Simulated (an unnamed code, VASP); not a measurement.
One calculation of BeTe, two programs

```xyz
2
Lattice="0.0000 2.8322 2.8322 2.8322 0.0000 2.8322 2.8322 2.8322 0.0000" Properties=species:S:1:pos:R:3 pbc="T T T"
Be    0.0000    0.0000    0.0000
Te    1.4161    1.4161    1.4161
```

Alike in both runs: task single point; functional HSE06; k mesh 6 × 6 × 6; no spin polarisation.

|  | VASP | unnamed code |
| --- | --- | --- |
| version | VASP 6.6.1 | unnamed code |
| potentials or method | VASP PAW PBE potentials, release 64 (Be, Te) | scalar-relativistic, plane waves, PAW |
| plane-wave cutoff (eV) | 520 | 420 |
| occupations | gaussian, width 0.01 eV | fixed |
| valence electrons in the cell | 8 | 18 |

```csv
,VASP,unnamed code,unnamed code less VASP
gap on the k mesh at the Fermi level (eV),2.68,2.70,+0.022
least direct gap on the mesh (eV),4.46,4.49,+0.023
pressure (GPa),-1.2,-1.0,+0.12
```

VASP's potentials hold 8 valence electrons a cell and the unnamed code's 18, so a difference there can come from the potentials and not from the codes. The unnamed code's warnings: stress exchange threshold loose, stress scf threshold loose.

Spin-orbit coupling is off throughout.

How long it took:

- unnamed code: 55 s of wall time on 4 threads of an Intel Xeon at 2.7 GHz, started by `dft run input.yaml --threads 4 --pin off --max-ram 10240MiB --backend cpu --events-out ev --progress --plain --runs-dir out`.

Each time is that of a single run on a host shared with other jobs, which can slow it. A time includes anything else that the run computed. The unnamed code was a development build.
